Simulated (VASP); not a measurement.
# NaTa3O2 (R-3m) in VASP: single point with PBE

Aim: the single point of NaTa3O2 with PBE.

Everything below comes from runs of VASP 6.6.1. Logs are shortened: lines on timing, memory, paths and dates and some standing lists are left out, and cuts for length are marked.

### 1 The cell of the first run

Symmetry: R-3m, No. 166, trigonal system. The conventional cell has a = 4.656 Å, b = 4.656 Å, c = 14.299 Å, α = 90.00°, β = 90.00°, γ = 120.00°. Within 3.0 Å of Na (site symmetry -3m) lie 2 O at 2.30 Å and 6 Ta at 2.75 Å. Ta (site symmetry 3m) has 1 O at 1.90 Å within 2.5 Å. Within 3.6 Å of Ta (site symmetry -3m) lie 6 O at 2.69 Å and 8 Ta at 2.95 to 3.24 Å and 6 Na at 3.59 Å. Within 2.5 Å of O (site symmetry 3m) lie 1 Ta at 1.90 Å and 1 Na at 2.30 Å.

The cell was generated, and may not be a known phase.

### 2 Single point, PBE

Contents of INCAR:

```
PREC = Accurate
ENCUT = 600
EDIFF = 1E-6
ISMEAR = 0
SIGMA = 0.2
LREAL = False
LASPH = True
NELM = 120
ALGO = Normal
ISIF = 2
LWAVE = False
LCHARG = False
GGA = PE
NBANDS = 35
GGA_COMPAT = False
```

Contents of KPOINTS:

```
Automatic mesh
0
Gamma
  4 4 4
```

Contents of POSCAR:

```
NaTa3O2
1.0
    2.3282178222      1.3441971864      4.7663470751
   -2.3282178222      1.3441971864      4.7663470751
    0.0000000000     -2.6883943728      4.7663470751
Na Ta O
1 3 2
Direct
    0.5000000000      0.5000000000      0.5000000000
    0.2063108345      0.2063108345      0.2063108345
    0.7936891655      0.7936891655      0.7936891655
    0.0000000000      0.0000000000      0.0000000000
    0.6607746394      0.6607746394      0.6607746394
    0.3392253606      0.3392253606      0.3392253606
```

Potentials or basis: VASP PAW PBE potentials, release 64 (Na_pv, Ta_pv, O).

On the command line:

```console
> cat potpaw_PBE.64/Na_pv/POTCAR potpaw_PBE.64/Ta_pv/POTCAR potpaw_PBE.64/O/POTCAR > POTCAR
> mpirun -np 1 vasp_std > vasp.out
```

OUTCAR:

```text
PREC = Accurate
   ENCUT = 600
   EDIFF = 1E-6
   ISMEAR = 0
   LREAL = False
   LASPH = True
   NELM = 120
   ISIF = 2
   GGA = PE

 ion  position               nearest neighbor table
   1  0.500  0.500  0.500-   5 2.30   6 2.30   2 2.75   2 2.75   3 2.75   3 2.75   2 2.75   3 2.75

   2  0.206  0.206  0.206-   6 1.90   1 2.75   1 2.75   1 2.75   3 2.92   3 2.92   3 2.92   4 2.95
                             4 3.24   4 3.24   4 3.24
   3  0.794  0.794  0.794-   5 1.90   1 2.75   1 2.75   1 2.75   2 2.92   2 2.92   2 2.92   4 2.95
                             4 3.24   4 3.24   4 3.24
   4  0.000  0.000  0.000-   5 2.69   5 2.69   6 2.69   6 2.69   5 2.69   6 2.69   3 2.95   2 2.95
                             2 3.24   3 3.24   2 3.24   3 3.24   2 3.24   3 3.24
   5  0.661  0.661  0.661-   3 1.90   1 2.30   4 2.69   4 2.69   4 2.69
   6  0.339  0.339  0.339-   2 1.90   1 2.30   4 2.69   4 2.69   4 2.69

  LATTYP: Found a trigonal (rhomboedric) cell.
 ALAT       =     5.4722507932
 COS(alpha) =     0.6379694428

  Lattice vectors:

 A1 = (   2.3282178222,   1.3441971864,   4.7663470751)
 A2 = (  -2.3282178222,   1.3441971864,   4.7663470751)
 A3 = (   0.0000000000,  -2.6883943728,   4.7663470751)

Analysis of symmetry for initial positions (statically):
=====================================================================
 Subroutine PRICEL returns:
 Original cell was already a primitive cell.

 Routine SETGRP: Setting up the symmetry group for a
 trigonal (rhombohedral) supercell.

 Subroutine GETGRP returns: Found 12 space group operations
 (whereof 12 operations were pure point group operations)
 out of a pool of 12 trial point group operations.

The static configuration has the point symmetry D_3d.

Analysis of symmetry for dynamics (positions and initial velocities):
=====================================================================
 Subroutine PRICEL returns:
 Original cell was already a primitive cell.

 Routine SETGRP: Setting up the symmetry group for a
 trigonal (rhombohedral) supercell.

 Subroutine GETGRP returns: Found 12 space group operations
 (whereof 12 operations were pure point group operations)
 out of a pool of 12 trial point group operations.

The dynamic configuration has the point symmetry D_3d.

 Subroutine INISYM returns: Found 12 space group operations
 (whereof 12 operations are pure point group operations),
 and found     1 'primitive' translations

----------------------------------------------------------------------------------------

                                     Primitive cell

  volume of cell :      89.5001

  direct lattice vectors                    reciprocal lattice vectors
     2.328217822  1.344197186  4.766347075     0.214756538  0.123989745  0.069934759
    -2.328217822  1.344197186  4.766347075    -0.214756538  0.123989745  0.069934759
     0.000000000 -2.688394373  4.766347075     0.000000000 -0.247979490  0.069934759

  length of vectors
     5.472250793  5.472250793  5.472250793     0.257652282  0.257652282  0.257652282

  position of ions in fractional coordinates (direct lattice)
     0.500000000  0.500000000  0.500000000
     0.206310835  0.206310835  0.206310835
     0.793689165  0.793689165  0.793689165
     0.000000000  0.000000000  0.000000000
     0.660774639  0.660774639  0.660774639
     0.339225361  0.339225361  0.339225361

  ion indices of the primitive-cell ions
   primitive index   ion index
                 1           1
                 2           2
                 3           3
                 4           4
                 5           5
                 6           6

----------------------------------------------------------------------------------------

 KPOINTS: Automatic mesh

Automatic generation of k-mesh.
 Grid dimensions read from file:
 generate k-points for:    4    4    4

 Generating k-lattice:

  Cartesian coordinates                     Fractional coordinates (reciprocal lattice)
     0.053689135  0.030997436  0.017483690     0.250000000  0.000000000  0.000000000
    -0.053689135  0.030997436  0.017483690     0.000000000  0.250000000  0.000000000
     0.000000000 -0.061994873  0.017483690     0.000000000  0.000000000  0.250000000

  Length of vectors
     0.064413070  0.064413070  0.064413070

  Shift w.r.t. Gamma in fractional coordinates (k-lattice)
     0.000000000  0.000000000  0.000000000

 Subroutine IBZKPT returns following result:
 ===========================================

 Found     13 irreducible k-points:

 Following reciprocal coordinates:
            Coordinates               Weight
  0.000000  0.000000  0.000000      1.000000
  0.250000  0.000000  0.000000      6.000000
  0.500000  0.000000  0.000000      3.000000
  0.250000  0.250000  0.000000      6.000000
  0.500000  0.250000  0.000000     12.000000
 -0.250000  0.250000  0.000000      6.000000
  0.500000  0.500000  0.000000      3.000000
  0.250000  0.250000  0.250000      2.000000
  0.500000  0.250000  0.250000      6.000000
 -0.250000  0.250000  0.250000      6.000000
  0.500000  0.500000  0.250000      6.000000
 -0.250000  0.500000  0.250000      6.000000
  0.500000  0.500000  0.500000      1.000000
   k-points           NKPTS =     13   k-points in BZ     NKDIM =     13   number of bands    NBANDS=     35
   number of dos      NEDOS =    301   number of ions     NIONS =      6
   total plane-waves  NPLWV = 110592
   dimension x,y,z NGX =    48 NGY =   48 NGZ =   48
   dimension x,y,z NGXF=    96 NGYF=   96 NGZF=   96
   ions per type =               1   3   2
   NGX,Y,Z   is equivalent  to a cutoff of  14.58, 14.58, 14.58 a.u.
   NGXF,Y,Z  is equivalent  to a cutoff of  29.16, 29.16, 29.16 a.u.
 SYSTEM =  unknown system
   PREC   = accura    normal or accurate (medium, high low for compatibility)
   ISTART =      0    job   : 0-new  1-cont  2-samecut
   ICHARG =      2    charge: 1-file 2-atom 10-const
   ISPIN  =      1    spin polarized calculation?
   LNONCOLLINEAR =      F non collinear calculations
   LSORBIT =      F    spin-orbit coupling
   LASPH  =      T    aspherical Exc in radial PAW
   ENCUT  =  600.0 eV  44.10 Ry    6.64 a.u.  10.93 10.93 10.93*2*pi/ulx,y,z
   NELM   =    120;   NELMIN=  2; NELMDL= -5     # of ELM steps
   EDIFF  = 0.1E-05   stopping-criterion for ELM
   LREAL  =      F    real-space projection
   EDIFFG = 0.1E-04   stopping-criterion for IOM
   NSW    =      0    number of steps for IOM
   IBRION =     -1    ionic relax: 0-MD 1-quasi-New 2-CG
   NFREE  =      0    steps in history (QN), initial steepest desc. (CG)
   ISIF   =      2    stress and relaxation
   ISYM   =      2    0-nonsym 1-usesym 2-fastsym
   POTIM  = 0.5000    time-step for ionic-motion
   TEBEG  =    0.0;   TEEND  =   0.0 temperature during run
   PSTRESS=    0.0 pullay stress
   NELECT =      52.0000    total number of electrons
   NUPDOWN=      -1.0000    fix difference up-down
   EMIN   =  10.00;   EMAX   =-10.00  energy-range for DOS
   EFERMI =   0.00;   METHOD = LEGACY
   ISMEAR =     0;   SIGMA  =   0.20  broadening in eV -4-tet -1-fermi 0-gaus
   EFERMI_NEDOS =   21; number of points for ismear=-14 and -15
   IALGO  =     38    algorithm
   IMIX   =      4    mixing-type and parameters
     AMIX     =   0.40;   BMIX     =  1.00
     AMIX_MAG =   1.60;   BMIX_MAG =  1.00
  volume/ion in A,a.u.               =      14.92       100.66
  Fermi-wavevector in a.u.,A,eV,Ry     =   1.366055  2.581469 25.389908  1.866106
  Thomas-Fermi vector in A             =   2.492229
   LORBIT       =      0    0 simple, 1 ext, 2 COOP (PROOUT), +10 PAW based schemes
   GGA     = PE    functional components
   LHFCALC =     F    Hartree Fock is set to
   AEXX    =    0.0000 exact exchange contribution
   IVDW    =     0    specifies the selected vdW correction
   LEPSILON=     F    determine dielectric tensor
   LRPA    =     F    only Hartree local field effects (RPA)
 non-spin polarized calculation
 Gauss-broadening in eV      SIGMA  =   0.20
  energy-cutoff  :      600.00
  volume of cell :       89.50
 maximum number of plane-waves:      3026
 NGX is ok and might be reduce to    48

 number of electron      52.0000001 magnetization

 Free energy of the ion-electron system (eV)
  ---------------------------------------------------
  ext. energy  EPLUGINS =         0.00000000
  ---------------------------------------------------
  free energy    TOTEN  =       -48.44062847 eV

  energy without entropy =      -48.40316531  energy(sigma->0) =      -48.42189689

 E-fermi :   4.9950     XC(G=0): -11.5681

 val. band max:        4.9153633834   @ k =   0.2500   0.2500   0.0000
 cond. band min:       4.9960363797   @ k =  -0.2500   0.2500   0.2500
 fundamental gap:      0.0806729963
 Fermi energy:         4.9950086885

 k-point     1 :       0.0000    0.0000    0.0000
  band No.  band energies     occupation
      1     -31.0821      2.00000
      2     -31.0821      2.00000
      3     -30.4543      2.00000
      4     -29.5759      2.00000
      5     -29.4551      2.00000
      6     -29.4551      2.00000
[... 27 lines left out ...]
     34       7.3656      0.00000
     35       8.8633      0.00000

 k-point     2 :       0.2500    0.0000    0.0000
  band No.  band energies     occupation
      1     -31.0892      2.00000
      2     -31.0832      2.00000
      3     -30.4511      2.00000
      4     -29.5791      2.00000
      5     -29.5083      2.00000
      6     -29.4758      2.00000
[... 27 lines left out ...]
     34       8.5260      0.00000
     35       8.5939      0.00000

 k-point     3 :       0.5000    0.0000    0.0000
  band No.  band energies     occupation
      1     -31.0957      2.00000
      2     -31.0843      2.00000
      3     -30.4469      2.00000
      4     -29.5877      2.00000
      5     -29.5354      2.00000
      6     -29.4947      2.00000
[... 27 lines left out ...]
     34       8.5362      0.00000
     35       8.9910      0.00000
[... 305 lines left out ...]
 k-point    12 :      -0.2500    0.5000    0.2500
  band No.  band energies     occupation
      1     -31.0925      2.00000
      2     -31.0901      2.00000
      3     -30.4305      2.00000
      4     -29.5996      2.00000
      5     -29.5450      2.00000
      6     -29.4960      2.00000
[... 27 lines left out ...]
     34       8.6398      0.00000
     35       8.8248      0.00000

 k-point    13 :       0.5000    0.5000    0.5000
  band No.  band energies     occupation
      1     -31.0853      2.00000
      2     -31.0853      2.00000
      3     -30.4096      2.00000
      4     -29.5395      2.00000
      5     -29.5240      2.00000
      6     -29.4481      2.00000
[... 27 lines left out ...]
     34       9.3973      0.00000
     35       9.4065      0.00000

------------------------ aborting loop because EDIFF is reached ----------------------------------------

  FORCE on cell =-STRESS in cart. coord.  units (eV):
  Direction    XX          YY          ZZ          XY          YZ          ZX
  --------------------------------------------------------------------------------------
  -------------------------------------------------------------------------------------
  Total        0.2814902      0.2814902      0.4965859      0.0000000     -0.0000000      0.0000000
  in kB        5.0390694      5.0390694      8.8895853      0.0000000     -0.0000000      0.0000000
  external PRESSURE =       6.3225747 kB  Pullay stress =       0.0000000 kB

 VOLUME and BASIS-vectors are now :
 -----------------------------------------------------------------------------
  energy-cutoff  :      600.00
  volume of cell :       89.50
      direct lattice vectors                 reciprocal lattice vectors
     2.328217822  1.344197186  4.766347075     0.214756538  0.123989745  0.069934759
    -2.328217822  1.344197186  4.766347075    -0.214756538  0.123989745  0.069934759
     0.000000000 -2.688394373  4.766347075     0.000000000 -0.247979490  0.069934759

 POSITION                                       TOTAL-FORCE (eV/Angst)
 -----------------------------------------------------------------------------------
      0.00000      0.00000      7.14952        -0.000000      0.000000     -0.000000
      0.00000      0.00000      2.95005         0.000000     -0.000000     -0.145914
      0.00000      0.00000     11.34899         0.000000      0.000000      0.145914
      0.00000      0.00000      0.00000         0.000000     -0.000000      0.000000
      0.00000      0.00000      9.44844         0.000000      0.000000     -0.129574
      0.00000      0.00000      4.85060         0.000000     -0.000000      0.129574
 -----------------------------------------------------------------------------------
    total drift:                                0.000000     -0.000000      0.000000

  FREE ENERGIE OF THE ION-ELECTRON SYSTEM (eV)
  ---------------------------------------------------
  free  energy   TOTEN  =       -48.4406284726 eV

  energy  without entropy=      -48.4031653051  energy(sigma->0) =      -48.42189689
```

Wall time 2.6 min (1 thread of Intel Xeon 8259CL, shared host); peak memory 0.34 GiB.

Results:

```
Free energy            : -48.4406 eV
Pressure               : 0.6 GPa
Largest force          : 0.146 eV/Å
Band gap on the k mesh : zero (bands 26 and 27 overlap by 0.08 eV)
```

Forces on the atoms (eV/Å):
```
Na   0.000  0.000  0.000
Ta   0.000  0.000 -0.146
Ta   0.000  0.000  0.146
Ta   0.000  0.000  0.000
O    0.000  0.000 -0.130
O    0.000  0.000  0.130
```

Caveat: the k points lie up to 0.40 Å⁻¹ apart; spin-orbit coupling is left out, which moves the levels of the heavy elements.

The gap in the log of VASP goes by the Fermi energy; the results here count the filled bands.